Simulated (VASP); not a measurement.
Input of a VASP 6.6.1 run:

File INCAR:

```
SYSTEM = B33N32
PREC     = Accurate       ! precision mode
ENCUT    = 520            ! plane-wave cutoff, eV
EDIFF    = 1E-7           ! SCF threshold, eV
ISMEAR   = -1             ! smearing method
SIGMA    = 0.05           ! smearing width, eV
LREAL    = Auto         
LASPH    = .True.         ! aspherical terms in the spheres
NELM     = 150            ! most SCF steps
ALGO     = Normal         ! electronic algorithm
ISIF     = 2              ! what is computed and relaxed
LWAVE    = .False.        ! write WAVECAR
LCHARG   = .False.        ! write CHGCAR
ISPIN    = 2              ! spin polarisation
MAGMOM   = 0 0 0 0 0 0 0 0.167 0 0 0 0 0 0 0 0 0 0 0 0 0 0 0 0 0 0 0 0 0 0 0 0 0.167 0 0 0 0 0 0 0 0.167 0 0.167 0 0 0 0 0 0 0 0 0.167 0 0 0 0 0 0 0 0 0 0.167 0 0 0 ! initial moments
LORBIT   = 11             ! projections on sites
GGA      = PS             ! functional
NELECT   = 257.0        
ISYM     = 0            
NBANDS   = 172            ! bands
```

File KPOINTS:

```
Automatic mesh
0
Gamma
  1 1 1
  0.25 0.25 0.25
```

POSCAR

```
B33N32
1.0
    7.2115910000      0.0000000000      0.0000000000
    0.0000000000      7.2115910000      0.0000000000
    0.0000000000      0.0000000000      7.2115910000
B N
33 32
Direct
    0.9995340000      0.9999460000      0.0008080000
    0.9996850000      0.0000920000      0.5014600000
    0.9994500000      0.4998650000      0.0008850000
    0.9997640000      0.5001580000      0.5011200000
    0.4994570000      0.9998600000      0.0008870000
    0.4997510000      0.0001700000      0.5011320000
    0.4995540000      0.4999640000      0.9969740000
    0.4261410000      0.4265370000      0.4649660000
    0.2464850000      0.2469060000      0.9987660000
    0.2363040000      0.2367260000      0.5021000000
    0.2507600000      0.7487710000      0.9998460000
    0.2482430000      0.7516110000      0.5063720000
    0.7483540000      0.2511620000      0.9998520000
    0.7511940000      0.2486440000      0.5063850000
    0.7524420000      0.7528420000      0.9990590000
    0.7631290000      0.7635160000      0.5028320000
    0.2477650000      0.9971180000      0.2495570000
    0.2489120000      0.9980360000      0.7526040000
    0.2430480000      0.4917540000      0.2419370000
    0.2451400000      0.4990210000      0.7538530000
    0.7512240000      0.0028350000      0.2496620000
    0.7503850000      0.0021310000      0.7527660000
    0.7554330000      0.5079840000      0.2428350000
    0.7541950000      0.5012730000      0.7539640000
    0.9966930000      0.2481670000      0.2495530000
    0.9976160000      0.2493230000      0.7526050000
    0.0024380000      0.7516360000      0.2496540000
    0.0017360000      0.7507920000      0.7527590000
    0.4913370000      0.2434400000      0.2419370000
    0.4986070000      0.2455380000      0.7538630000
    0.5075970000      0.7558670000      0.2428060000
    0.5008690000      0.7546170000      0.7539720000
    0.5743480000      0.5747920000      0.4644890000
    0.1237240000      0.1241330000      0.1262870000
    0.1201620000      0.1205780000      0.6281200000
    0.1265560000      0.6246380000      0.1264050000
    0.1253980000      0.6245030000      0.6264520000
    0.6242260000      0.1269590000      0.1264110000
    0.6240900000      0.1258060000      0.6264600000
    0.6264130000      0.6268180000      0.1225890000
    0.6413660000      0.6417890000      0.6353200000
    0.3731740000      0.3735820000      0.1224790000
    0.3591480000      0.3595490000      0.6348660000
    0.3755860000      0.8736830000      0.1266060000
    0.3759770000      0.8750370000      0.6264390000
    0.8732760000      0.3759940000      0.1266030000
    0.8746190000      0.3763870000      0.6264330000
    0.8760000000      0.8764100000      0.1264060000
    0.8800100000      0.8804160000      0.6284500000
    0.3722250000      0.1217360000      0.3751600000
    0.3741800000      0.1227300000      0.8776820000
    0.3790540000      0.6209810000      0.3794200000
    0.3760750000      0.6242280000      0.8739930000
    0.8734050000      0.1268870000      0.3767510000
    0.8739130000      0.1264580000      0.8774670000
    0.8788530000      0.6280310000      0.3754130000
    0.8774970000      0.6261600000      0.8777710000
    0.1213210000      0.3726340000      0.3751500000
    0.1223250000      0.3745890000      0.8776750000
    0.1264820000      0.8738200000      0.3767500000
    0.1260470000      0.8743240000      0.8774650000
    0.6205760000      0.3794680000      0.3794140000
    0.6238160000      0.3764810000      0.8739920000
    0.6276240000      0.8792460000      0.3754240000
    0.6257480000      0.8779070000      0.8777810000
```

Potentials or basis: VASP PAW PBE potentials, release 64 (B, N).

Run with:

```console
$ cat potpaw_PBE.64/B/POTCAR potpaw_PBE.64/N/POTCAR > POTCAR
$ mpirun -np 1 vasp_std > vasp.out
```

Q: Predict the net moment.

A: 1.00 μB per cell.

Q: Estimate the site moments.

A: B +0.00, +0.24, -0.00, +0.25 (each value once); N +0.00, +0.01, +0.02 (each value once) μB.

Q: Predict the largest force.

A: 0.233 eV/Å.

Forces in eV/Å, atoms in the order of the input:
```
B    0.063  0.062  0.059
B    0.064  0.064  0.100
B    0.062  0.078  0.060
B    0.056  0.035  0.064
B    0.077  0.062  0.060
B    0.035  0.056  0.064
B    0.047  0.048  0.058
B   -0.106 -0.106 -0.044
B    0.075  0.073  0.062
B    0.097  0.095  0.031
B    0.067  0.080  0.061
B    0.038  0.061  0.036
B    0.081  0.068  0.060
B    0.062  0.040  0.034
B    0.069  0.070  0.057
B    0.066  0.069  0.001
B    0.063  0.059  0.074
B    0.057  0.063  0.048
B    0.079  0.030  0.095
B    0.062  0.044  0.048
B    0.090  0.061  0.068
B    0.071  0.054  0.050
B    0.085  0.025  0.020
B    0.060  0.040  0.054
B    0.062  0.064  0.074
B    0.064  0.057  0.048
B    0.060  0.089  0.068
B    0.051  0.071  0.051
B    0.030  0.082  0.095
B    0.044  0.063  0.047
B    0.023  0.082  0.024
B    0.038  0.059  0.053
B    0.123  0.121  0.067
N   -0.059 -0.059 -0.055
N   -0.092 -0.093 -0.045
N   -0.071 -0.057 -0.055
N   -0.066 -0.067 -0.051
N   -0.057 -0.071 -0.055
N   -0.066 -0.068 -0.051
N   -0.055 -0.055 -0.046
N   -0.135 -0.138 -0.130
N   -0.032 -0.032 -0.088
N   -0.055 -0.053  0.023
N   -0.054 -0.077 -0.066
N   -0.054 -0.059 -0.064
N   -0.080 -0.054 -0.065
N   -0.058 -0.054 -0.063
N   -0.064 -0.065 -0.056
N   -0.045 -0.046 -0.083
N   -0.038 -0.067 -0.053
N   -0.066 -0.053 -0.064
N   -0.025  0.032  0.010
N   -0.046 -0.059 -0.071
N   -0.075 -0.054 -0.073
N   -0.068 -0.067 -0.051
N   -0.108 -0.055 -0.052
N   -0.049 -0.075 -0.042
N   -0.066 -0.038 -0.052
N   -0.054 -0.064 -0.064
N   -0.054 -0.074 -0.074
N   -0.066 -0.067 -0.051
N    0.031 -0.025  0.012
N   -0.059 -0.047 -0.070
N   -0.054 -0.105 -0.054
N   -0.073 -0.050 -0.043
```

Caveat: the cell carries a net charge on a neutralising background, which shifts energy and pressure; the PAW data sets were made with another functional, which shifts forces and pressure a little.

Timing: the PBEsol single point behind this (65 atoms in its input) took 43 min on one MPI rank of Intel Xeon 8259CL. The host was shared with other jobs.
